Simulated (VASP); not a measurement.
# HfO2 (R3m) in VASP: single point with PBEsol

Aim: the single point of HfO2 with PBEsol.

All numbers are computed with VASP 6.6.1; they aren't measurements. Logs are shortened: lines on timing, memory, paths and dates and some standing lists are left out, and cuts for length are marked.

## Step 1: The cell of the first run

It takes space group R3m (No. 160, trigonal). The conventional cell has a = 7.139 Å, b = 7.139 Å, c = 8.858 Å, α = 90.00°, β = 90.00°, γ = 120.00°. Hf (site symmetry 3m) has 8 O at 2.02 to 2.49 Å within 2.7 Å. Within 2.8 Å of Hf (site symmetry m) lie 8 O at 2.12 to 2.28 Å. O (site symmetry 3m) has 4 Hf at 2.12 to 2.49 Å and 6 O at 2.52 to 2.59 Å within 2.8 Å. Within 2.7 Å of O (site symmetry m) lie 4 Hf at 2.02 to 2.28 Å and 6 O at 2.52 to 2.59 Å. O (site symmetry m) has 4 Hf at 2.13 to 2.42 Å and 6 O at 2.52 to 2.59 Å within 2.8 Å. O (site symmetry 3m) has 4 Hf at 2.02 to 2.26 Å and 6 O at 2.53 to 2.58 Å within 2.7 Å.

## Step 2: Single point, PBEsol

Input file INCAR:

```
PREC = Accurate
ENCUT = 600
EDIFF = 1E-6
ISMEAR = 0
SIGMA = 0.01
LREAL = F
LASPH = T
NELM = 120
ALGO = Normal
ISIF = 2
LWAVE = F
LCHARG = F
GGA = PS
NBANDS = 56
GGA_COMPAT = F
```

Input file KPOINTS:

```
regular mesh
0
Gamma
  4 4 4
```

Input file POSCAR:

```
HfO2
1.0
    5.0699038911      0.0220741320      0.0220741320
    0.0220741320      5.0699038911      0.0220741320
    0.0220741320      0.0220741320      5.0699038911
Hf O
4 8
Direct
   -0.0067264232     -0.0067264232     -0.0067264232
    0.9968240347      0.4959504657      0.4959504657
    0.4959504657      0.9968240347      0.4959504657
    0.4959504657      0.4959504657      0.9968240347
    0.2739653832      0.2739653832      0.2739653832
    0.2257498875      0.2257498875      0.7679153885
    0.2257498875      0.7679153885      0.2257498875
    0.2715787742      0.7184598635      0.7184598635
    0.7679153885      0.2257498875      0.2257498875
    0.7184598635      0.2715787742      0.7184598635
    0.7184598635      0.7184598635      0.2715787742
    0.7655256093      0.7655256093      0.7655256093
```

Potentials or basis: VASP PAW PBE potentials, release 64 (Hf_pv, O).

The run is started by

```bash
cat potpaw_PBE.64/Hf_pv/POTCAR potpaw_PBE.64/O/POTCAR > POTCAR
mpirun -np 1 vasp_std > vasp.out
```

OUTCAR:

```text
PREC = Accurate
   ENCUT = 600
   EDIFF = 1E-6
   ISMEAR = 0
   LREAL = F
   LASPH = T
   NELM = 120
   ISIF = 2
   GGA = PS

 ion  position               nearest neighbor table
   1  0.993  0.993  0.993-   6 2.02   7 2.02   9 2.02  12 2.02  10 2.42  11 2.42   8 2.42   5 2.49
                             2 3.57   3 3.57   2 3.57   4 3.57   3 3.57   4 3.57   4 3.58   3 3.58
   2  0.997  0.496  0.496-   5 2.12  10 2.13  11 2.13   8 2.14  12 2.26   6 2.26   7 2.26   9 2.28
                             3 3.56   4 3.56   1 3.57   1 3.57   3 3.58   4 3.58   1 3.58   4 3.60
   3  0.496  0.997  0.496-   5 2.12   8 2.13  11 2.13  10 2.14  12 2.26   9 2.26   6 2.26   7 2.28
                             2 3.56   4 3.56   1 3.57   1 3.57   4 3.58   2 3.58   1 3.58   2 3.60
   4  0.496  0.496  0.997-   5 2.12   8 2.13  10 2.13  11 2.14  12 2.26   9 2.26   7 2.26   6 2.28
                             2 3.56   3 3.56   1 3.57   1 3.57   2 3.58   3 3.58   1 3.58   2 3.60
   5  0.274  0.274  0.274-   2 2.12   3 2.12   4 2.12   1 2.49
   6  0.226  0.226  0.768-   1 2.02   2 2.26   3 2.26   4 2.28
   7  0.226  0.768  0.226-   1 2.02   2 2.26   4 2.26   3 2.28
   8  0.272  0.718  0.718-   3 2.13   4 2.13   2 2.14   1 2.42
   9  0.768  0.226  0.226-   1 2.02   3 2.26   4 2.26   2 2.28
  10  0.718  0.272  0.718-   2 2.13   4 2.13   3 2.14   1 2.42
  11  0.718  0.718  0.272-   2 2.13   3 2.13   4 2.14   1 2.42
  12  0.766  0.766  0.766-   1 2.02   2 2.26   3 2.26   4 2.26

  LATTYP: Found a trigonal (rhomboedric) cell.
 ALAT       =     5.0700000000
 COS(alpha) =     0.0087265355

  Lattice vectors:

 A1 = (   5.0699038911,   0.0220741320,   0.0220741320)
 A2 = (   0.0220741320,   5.0699038911,   0.0220741320)
 A3 = (   0.0220741320,   0.0220741320,   5.0699038911)

Analysis of symmetry for initial positions (statically):
=====================================================================
 Subroutine PRICEL returns:
 Original cell was already a primitive cell.

 Routine SETGRP: Setting up the symmetry group for a
 trigonal (rhombohedral) supercell.

 Subroutine GETGRP returns: Found  6 space group operations
 (whereof  6 operations were pure point group operations)
 out of a pool of 12 trial point group operations.

The static configuration has the point symmetry C_3v.

Analysis of symmetry for dynamics (positions and initial velocities):
=====================================================================
 Subroutine PRICEL returns:
 Original cell was already a primitive cell.

 Routine SETGRP: Setting up the symmetry group for a
 trigonal (rhombohedral) supercell.

 Subroutine GETGRP returns: Found  6 space group operations
 (whereof  6 operations were pure point group operations)
 out of a pool of 12 trial point group operations.

The dynamic configuration has the point symmetry C_3v.

 Subroutine INISYM returns: Found  6 space group operations
 (whereof  6 operations are pure point group operations),
 and found     1 'primitive' translations

----------------------------------------------------------------------------------------

                                     Primitive cell

  volume of cell :     130.3090

  direct lattice vectors                    reciprocal lattice vectors
     5.069903891  0.022074132  0.022074132     0.197249844 -0.000855094 -0.000855094
     0.022074132  5.069903891  0.022074132    -0.000855094  0.197249844 -0.000855094
     0.022074132  0.022074132  5.069903891    -0.000855094 -0.000855094  0.197249844

  length of vectors
     5.070000000  5.070000000  5.070000000     0.197253551  0.197253551  0.197253551

  position of ions in fractional coordinates (direct lattice)
     0.993273577  0.993273577  0.993273577
     0.996824035  0.495950466  0.495950466
     0.495950466  0.996824035  0.495950466
     0.495950466  0.495950466  0.996824035
     0.273965383  0.273965383  0.273965383
     0.225749888  0.225749888  0.767915389
     0.225749888  0.767915389  0.225749888
     0.271578774  0.718459864  0.718459864
     0.767915389  0.225749888  0.225749888
     0.718459864  0.271578774  0.718459864
     0.718459864  0.718459864  0.271578774
     0.765525609  0.765525609  0.765525609

  ion indices of the primitive-cell ions
   primitive index   ion index
                 1           1
                 2           2
[... 23 lines left out ...]
    -0.000213773  0.049312461 -0.000213773    -0.000000000  0.250000000 -0.000000000
    -0.000213773 -0.000213773  0.049312461    -0.000000000 -0.000000000  0.250000000

  Length of vectors
     0.049313388  0.049313388  0.049313388

  Shift w.r.t. Gamma in fractional coordinates (k-lattice)
     0.000000000  0.000000000  0.000000000

 Subroutine IBZKPT returns following result:
 ===========================================

 Found     13 irreducible k-points:

 Following reciprocal coordinates:
            Coordinates               Weight
  0.000000  0.000000  0.000000      1.000000
  0.250000  0.000000  0.000000      6.000000
  0.500000  0.000000  0.000000      3.000000
  0.250000  0.250000  0.000000      6.000000
  0.500000  0.250000  0.000000     12.000000
 -0.250000  0.250000  0.000000      6.000000
  0.500000  0.500000  0.000000      3.000000
  0.250000  0.250000  0.250000      2.000000
  0.500000  0.250000  0.250000      6.000000
 -0.250000  0.250000  0.250000      6.000000
  0.500000  0.500000  0.250000      6.000000
 -0.250000  0.500000  0.250000      6.000000
  0.500000  0.500000  0.500000      1.000000
   k-points           NKPTS =     13   k-points in BZ     NKDIM =     13   number of bands    NBANDS=     56
   number of dos      NEDOS =    301   number of ions     NIONS =     12
   total plane-waves  NPLWV =  74088
   dimension x,y,z NGX =    42 NGY =   42 NGZ =   42
   dimension x,y,z NGXF=    84 NGYF=   84 NGZF=   84
   ions per type =               4   8
   NGX,Y,Z   is equivalent  to a cutoff of  13.77, 13.77, 13.77 a.u.
   NGXF,Y,Z  is equivalent  to a cutoff of  27.54, 27.54, 27.54 a.u.
 SYSTEM =  unknown system
   PREC   = accura    normal or accurate (medium, high low for compatibility)
   ISTART =      0    job   : 0-new  1-cont  2-samecut
   ICHARG =      2    charge: 1-file 2-atom 10-const
   ISPIN  =      1    spin polarized calculation?
   LNONCOLLINEAR =      F non collinear calculations
   LSORBIT =      F    spin-orbit coupling
   LASPH  =      T    aspherical Exc in radial PAW
   ENCUT  =  600.0 eV  44.10 Ry    6.64 a.u.  10.13 10.13 10.13*2*pi/ulx,y,z
   NELM   =    120;   NELMIN=  2; NELMDL= -5     # of ELM steps
   EDIFF  = 0.1E-05   stopping-criterion for ELM
   LREAL  =      F    real-space projection
   EDIFFG = 0.1E-04   stopping-criterion for IOM
   NSW    =      0    number of steps for IOM
   IBRION =     -1    ionic relax: 0-MD 1-quasi-New 2-CG
   NFREE  =      0    steps in history (QN), initial steepest desc. (CG)
   ISIF   =      2    stress and relaxation
   ISYM   =      2    0-nonsym 1-usesym 2-fastsym
   POTIM  = 0.5000    time-step for ionic-motion
   TEBEG  =    0.0;   TEEND  =   0.0 temperature during run
   PSTRESS=    0.0 pullay stress
   NELECT =      88.0000    total number of electrons
   NUPDOWN=      -1.0000    fix difference up-down
   EMIN   =  10.00;   EMAX   =-10.00  energy-range for DOS
   EFERMI =   0.00;   METHOD = LEGACY
   ISMEAR =     0;   SIGMA  =   0.01  broadening in eV -4-tet -1-fermi 0-gaus
   EFERMI_NEDOS =   21; number of points for ismear=-14 and -15
   IALGO  =     38    algorithm
   IMIX   =      4    mixing-type and parameters
     AMIX     =   0.40;   BMIX     =  1.00
     AMIX_MAG =   1.60;   BMIX_MAG =  1.00
  volume/ion in A,a.u.               =      10.86        73.28
  Fermi-wavevector in a.u.,A,eV,Ry     =   1.436297  2.714207 28.068120  2.062949
  Thomas-Fermi vector in A             =   2.555501
   LORBIT       =      0    0 simple, 1 ext, 2 COOP (PROOUT), +10 PAW based schemes
   GGA     = PS    functional components
   LHFCALC =     F    Hartree Fock is set to
   AEXX    =    0.0000 exact exchange contribution
   IVDW    =     0    specifies the selected vdW correction
   LEPSILON=     F    determine dielectric tensor
   LRPA    =     F    only Hartree local field effects (RPA)
 non-spin polarized calculation
 Gauss-broadening in eV      SIGMA  =   0.01
  energy-cutoff  :      600.00
  volume of cell :      130.31
 maximum number of plane-waves:      4373
 NGX is ok and might be reduce to    42
   NGX = 21   NGY = 21   NGZ = 21

 number of electron      87.9999995 magnetization

 Free energy of the ion-electron system (eV)
  ---------------------------------------------------
  ext. energy  EPLUGINS =         0.00000000
  ---------------------------------------------------
  free energy    TOTEN  =      -126.73141089 eV

  energy without entropy =     -126.73141089  energy(sigma->0) =     -126.73141089

 E-fermi :   3.6245     XC(G=0): -12.0991

 val. band max:        3.4804718278   @ k =   0.5000   0.0000   0.0000
 cond. band min:       7.7877618982   @ k =   0.0000   0.0000   0.0000
 fundamental gap:      4.3072900704
 Fermi energy:         3.6245234207

 k-point     1 :       0.0000    0.0000    0.0000
  band No.  band energies     occupation
      1     -25.9434      2.00000
      2     -25.9253      2.00000
      3     -25.9253      2.00000
      4     -25.6531      2.00000
      5     -25.6531      2.00000
      6     -25.6444      2.00000
[... 756 lines left out ...]
     55      11.0311      0.00000
     56      11.0998      0.00000

------------------------ aborting loop because EDIFF is reached ----------------------------------------

  FORCE on cell =-STRESS in cart. coord.  units (eV):
  Direction    XX          YY          ZZ          XY          YZ          ZX
  --------------------------------------------------------------------------------------
  -------------------------------------------------------------------------------------
  Total       -3.1710525     -3.1710525     -3.1710525     -0.3533720     -0.3533720     -0.3533720
  in kB      -38.9887638    -38.9887638    -38.9887638     -4.3447836     -4.3447836     -4.3447836
  external PRESSURE =     -38.9887638 kB  Pullay stress =       0.0000000 kB

 VOLUME and BASIS-vectors are now :
 -----------------------------------------------------------------------------
  energy-cutoff  :      600.00
  volume of cell :      130.31
      direct lattice vectors                 reciprocal lattice vectors
     5.069903891  0.022074132  0.022074132     0.197249844 -0.000855094 -0.000855094
     0.022074132  5.069903891  0.022074132    -0.000855094  0.197249844 -0.000855094
     0.022074132  0.022074132  5.069903891    -0.000855094 -0.000855094  0.197249844

 POSITION                                       TOTAL-FORCE (eV/Angst)
 -----------------------------------------------------------------------------------
      5.07965      5.07965      5.07965        -0.000692     -0.000692     -0.000692
      5.07570      2.54737      2.54737         0.002481      0.000203      0.000203
      2.54737      5.07570      2.54737         0.000203      0.002481      0.000203
      2.54737      2.54737      5.07570         0.000203      0.000203      0.002481
      1.40107      1.40107      1.40107         0.014412      0.014412      0.014412
      1.16646      1.16646      3.90322        -0.010044     -0.010044      0.000075
      1.16646      3.90322      1.16646        -0.010044      0.000075     -0.010044
      1.40860      3.66438      3.66438         0.007807     -0.004408     -0.004408
      3.90322      1.16646      1.16646         0.000075     -0.010044     -0.010044
      3.66438      1.40860      3.66438        -0.004408      0.007807     -0.004408
      3.66438      3.66438      1.40860        -0.004408     -0.004408      0.007807
      3.91494      3.91494      3.91494         0.004417      0.004417      0.004417
 -----------------------------------------------------------------------------------
    total drift:                                0.000178      0.000178      0.000178

  FREE ENERGIE OF THE ION-ELECTRON SYSTEM (eV)
  ---------------------------------------------------
  free  energy   TOTEN  =      -126.7314108887 eV

  energy  without entropy=     -126.7314108887  energy(sigma->0) =     -126.73141089
```

Wall time 2.3 min (1 thread of Intel Xeon 8481C, shared host); peak memory 0.3 GiB.

What came out:

```yaml
Free_energy: -126.7314 eV
Pressure: -3.9 GPa
Largest_force: 0.025 eV/Å
Band_gap_on_the_k_mesh: 4.31 eV (least direct gap 4.34 eV)
```

Forces in eV/Å, atoms in the order of the input:
```
Hf  -0.001 -0.001 -0.001
Hf   0.002  0.000  0.000
Hf   0.000  0.002  0.000
Hf   0.000  0.000  0.002
O    0.014  0.014  0.014
O   -0.010 -0.010  0.000
O   -0.010  0.000 -0.010
O    0.008 -0.004 -0.004
O    0.000 -0.010 -0.010
O   -0.004  0.008 -0.004
O   -0.004 -0.004  0.008
O    0.004  0.004  0.004
```

Levels at points of the mesh, in eV from the valence-band top:
```
           k point  band 41  band 42  band 43  band 44  band 45  band 46  band 47  band 48
(0.00, 0.00, 0.00)    -0.18    -0.07    -0.07    -0.03     4.31     4.31     5.20     5.20
(0.50, 0.00, 0.00)    -0.05    -0.04    -0.02     0.00     4.99     5.08     5.42     5.63
(0.50, 0.50, 0.00)    -0.42    -0.33    -0.22    -0.20     4.76     4.82     5.26     5.44
(0.50, 0.50, 0.50)    -1.19    -1.07    -1.03    -1.03     5.03     5.03     5.15     5.25
```

Caveat: the cell stands under tension; the PAW data sets were made with another functional, which shifts forces and pressure a little; spin-orbit coupling is left out, which moves the levels of the heavy elements.
